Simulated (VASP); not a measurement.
# Cu (Fd-3m) in VASP: single point with r2SCAN

Aim: the single point of Cu with r2SCAN.

Everything below comes from runs of VASP 6.6.1. Logs are shortened: lines on timing, memory, paths and dates and some standing lists are left out, and cuts for length are marked.

## (1) The cell of the first run

It takes space group Fd-3m (No. 227, cubic). Conventional cell: a = 5.253 Å, b = 5.253 Å, c = 5.253 Å, α = 90.00°, β = 90.00°, γ = 90.00°. Cu (site symmetry -43m) has 4 Cu at 2.27 Å within 3.0 Å.

This isn't the form of Cu at room conditions, which is fcc.

## (2) Single point, r2SCAN

File POSCAR:

```
Cu
1.0
    0.0000000000      2.6263680680      2.6263680680
    2.6263680680      0.0000000000      2.6263680680
    2.6263680680      2.6263680680      0.0000000000
Cu
2
Direct
    0.5000000000      0.5000000000      0.5000000000
    0.7500000000      0.7500000000      0.7500000000
```

File INCAR.step1:

```
SYSTEM = Cu
PREC = Accurate
ENCUT = 660
ISMEAR = 0
SIGMA = 0.1
LREAL = .False.
LASPH = .True.
NELM = 120
NBANDS = 18
GGA = PE
ALGO = Normal
EDIFF = 1E-5
LWAVE = .True.
LCHARG = .False.
GGA_COMPAT = .False.
```

File INCAR.step2:

```
SYSTEM = Cu
PREC = Accurate
ENCUT = 660
EDIFF = 1E-6
ISMEAR = 0
SIGMA = 0.1
LREAL = .False.
LASPH = .True.
NELM = 120
ALGO = Normal
ISIF = 2
LWAVE = .False.
LCHARG = .False.
METAGGA = R2SCAN
LMIXTAU = .True.
NBANDS = 18
ISTART = 1
GGA_COMPAT = .False.
```

File KPOINTS:

```
regular mesh
0
Gamma
  6 6 6
  0 0 0
```

Potentials or basis: VASP PAW PBE potentials, release 64 (Cu).

Started as:

```sh
cat potpaw_PBE.64/Cu/POTCAR > POTCAR
cp INCAR.step1 INCAR
mpirun -np 1 vasp_std > vasp.out
cp INCAR.step2 INCAR
mpirun -np 1 vasp_std > vasp.out
```

OUTCAR:

```text
SYSTEM = Cu
   PREC = Accurate
   ENCUT = 660
   EDIFF = 1E-6
   ISMEAR = 0
   LREAL = .False.
   LASPH = .True.
   NELM = 120
   ISIF = 2
   METAGGA = R2SCAN
   ISTART = 1

 ion  position               nearest neighbor table
   1  0.500  0.500  0.500-   2 2.27   2 2.27   2 2.27   2 2.27
   2  0.750  0.750  0.750-   1 2.27   1 2.27   1 2.27   1 2.27

  LATTYP: Found a face centered cubic cell.
 ALAT       =     5.2527361360

  Lattice vectors:

 A1 = (   0.0000000000,   2.6263680680,   2.6263680680)
 A2 = (   2.6263680680,   0.0000000000,   2.6263680680)
 A3 = (   2.6263680680,   2.6263680680,   0.0000000000)

Analysis of symmetry for initial positions (statically):
=====================================================================
 Subroutine PRICEL returns:
 Original cell was already a primitive cell.

 Routine SETGRP: Setting up the symmetry group for a
 face centered cubic supercell.

 Subroutine GETGRP returns: Found 48 space group operations
 (whereof 24 operations were pure point group operations)
 out of a pool of 48 trial point group operations.

The static configuration has the point symmetry T_d .
 The point group associated with its full space group is O_h .

Analysis of symmetry for dynamics (positions and initial velocities):
=====================================================================
 Subroutine PRICEL returns:
 Original cell was already a primitive cell.

 Routine SETGRP: Setting up the symmetry group for a
 face centered cubic supercell.

 Subroutine GETGRP returns: Found 48 space group operations
 (whereof 24 operations were pure point group operations)
 out of a pool of 48 trial point group operations.

The dynamic configuration has the point symmetry T_d .
 The point group associated with its full space group is O_h .

 Subroutine INISYM returns: Found 48 space group operations
 (whereof 24 operations are pure point group operations),
 and found     1 'primitive' translations

----------------------------------------------------------------------------------------

                                     Primitive cell

  volume of cell :      36.2324

  direct lattice vectors                    reciprocal lattice vectors
[... 72 lines left out ...]
   ISPIN  =      1    spin polarized calculation?
   LNONCOLLINEAR =      F non collinear calculations
   LSORBIT =      F    spin-orbit coupling
   LASPH  =      T    aspherical Exc in radial PAW
   ENCUT  =  660.0 eV  48.51 Ry    6.96 a.u.   7.78  7.78  7.78*2*pi/ulx,y,z
   NELM   =    120;   NELMIN=  2; NELMDL=  0     # of ELM steps
   EDIFF  = 0.1E-05   stopping-criterion for ELM
   LREAL  =      F    real-space projection
   EDIFFG = 0.1E-04   stopping-criterion for IOM
   NSW    =      0    number of steps for IOM
   IBRION =     -1    ionic relax: 0-MD 1-quasi-New 2-CG
   NFREE  =      0    steps in history (QN), initial steepest desc. (CG)
   ISIF   =      2    stress and relaxation
   ISYM   =      2    0-nonsym 1-usesym 2-fastsym
   POTIM  = 0.5000    time-step for ionic-motion
   TEBEG  =    0.0;   TEEND  =   0.0 temperature during run
   PSTRESS=    0.0 pullay stress
   NELECT =      22.0000    total number of electrons
   NUPDOWN=      -1.0000    fix difference up-down
   EMIN   =  10.00;   EMAX   =-10.00  energy-range for DOS
   EFERMI =   0.00;   METHOD = LEGACY
   ISMEAR =     0;   SIGMA  =   0.10  broadening in eV -4-tet -1-fermi 0-gaus
   EFERMI_NEDOS =   21; number of points for ismear=-14 and -15
   IALGO  =     38    algorithm
   IMIX   =      4    mixing-type and parameters
     AMIX     =   0.40;   BMIX     =  1.00
     AMIX_MAG =   1.60;   BMIX_MAG =  1.00
  volume/ion in A,a.u.               =      18.12       122.25
  Fermi-wavevector in a.u.,A,eV,Ry     =   1.386277  2.619684 26.147200  1.921765
  Thomas-Fermi vector in A             =   2.510608
   LORBIT       =      0    0 simple, 1 ext, 2 COOP (PROOUT), +10 PAW based schemes
   METAGGA = R2SCAN    functional components
   LHFCALC =     F    Hartree Fock is set to
   AEXX    =    0.0000 exact exchange contribution
   IVDW    =     0    specifies the selected vdW correction
   LEPSILON=     F    determine dielectric tensor
   LRPA    =     F    only Hartree local field effects (RPA)
 non-spin polarized calculation
 Gauss-broadening in eV      SIGMA  =   0.10
  energy-cutoff  :      660.00
  volume of cell :       36.23
 maximum number of plane-waves:      1411
   NGX = 15   NGY = 15   NGZ = 15

 number of electron      21.9999993 magnetization

 Free energy of the ion-electron system (eV)
  ---------------------------------------------------
  ext. energy  EPLUGINS =         0.00000000
  ---------------------------------------------------
  free energy    TOTEN  =       -19.39190445 eV

  energy without entropy =      -19.38353634  energy(sigma->0) =      -19.38772039

 E-fermi :   3.2512     XC(G=0): -10.7376

 val. band max:        2.9572095107   @ k =  -0.3333   0.3333   0.1667
 cond. band min:       3.2725198188   @ k =  -0.3333   0.3333   0.1667
 fundamental gap:      0.3153103080
 Fermi energy:         3.2512353798

 k-point     1 :       0.0000    0.0000    0.0000
  band No.  band energies     occupation
      1      -3.6071      2.00000
      2      -0.1801      2.00000
      3      -0.1801      2.00000
      4      -0.1801      2.00000
      5      -0.1732      2.00000
      6      -0.1732      2.00000
[... 313 lines left out ...]
      5       0.3850      2.00000
      6       0.3850      2.00000
[... 10 lines left out ...]
     17      19.6651      0.00000
     18      19.6651      0.00000

------------------------ aborting loop because EDIFF is reached ----------------------------------------

  FORCE on cell =-STRESS in cart. coord.  units (eV):
  Direction    XX          YY          ZZ          XY          YZ          ZX
  --------------------------------------------------------------------------------------
  -------------------------------------------------------------------------------------
  Total        0.0891562      0.0891562      0.0891562     -0.0000000      0.0000000     -0.0000000
  in kB        3.9424410      3.9424410      3.9424410     -0.0000000      0.0000000     -0.0000000
  external PRESSURE =       3.9424410 kB  Pullay stress =       0.0000000 kB

 VOLUME and BASIS-vectors are now :
 -----------------------------------------------------------------------------
  energy-cutoff  :      660.00
  volume of cell :       36.23
      direct lattice vectors                 reciprocal lattice vectors
     0.000000000  2.626368068  2.626368068    -0.190376972  0.190376972  0.190376972
     2.626368068  0.000000000  2.626368068     0.190376972 -0.190376972  0.190376972
     2.626368068  2.626368068  0.000000000     0.190376972  0.190376972 -0.190376972

 POSITION                                       TOTAL-FORCE (eV/Angst)
 -----------------------------------------------------------------------------------
      2.62637      2.62637      2.62637        -0.000000     -0.000000     -0.000000
      3.93955      3.93955      3.93955         0.000000      0.000000      0.000000
 -----------------------------------------------------------------------------------
    total drift:                               -0.000000     -0.000000      0.000000

  FREE ENERGIE OF THE ION-ELECTRON SYSTEM (eV)
  ---------------------------------------------------
  free  energy   TOTEN  =       -19.3919044486 eV

  energy  without entropy=      -19.3835363380  energy(sigma->0) =      -19.38772039
```

Wall time 46 s (1 thread of Intel Xeon 8481C, shared host); peak memory 0.18 GiB.

What came out:

- Free energy: -19.3919 eV
- Pressure: 0.4 GPa
- Band gap on the k mesh: zero (bands 11 and 12 overlap by 0.93 eV)

Levels at points of the mesh, in eV from the Fermi level:
| k point | band 9 | band 10 | band 11 | band 12 | band 13 | band 14 |
| --- | --- | --- | --- | --- | --- | --- |
| (0.00, 0.00, 0.00) | -2.21 | -1.52 | -1.52 | 10.37 | 10.37 | 10.37 |
| (0.50, 0.00, 0.00) | -1.76 | -1.59 | -1.59 | -0.54 | 7.46 | 7.46 |
| (0.50, 0.50, 0.00) | -1.49 | -1.49 | 0.12 | 0.12 | 3.83 | 3.83 |

Caveat: the PAW data sets were made with another functional, which shifts forces and pressure a little.

The gap in the log of VASP goes by the Fermi energy; the results here count the filled bands.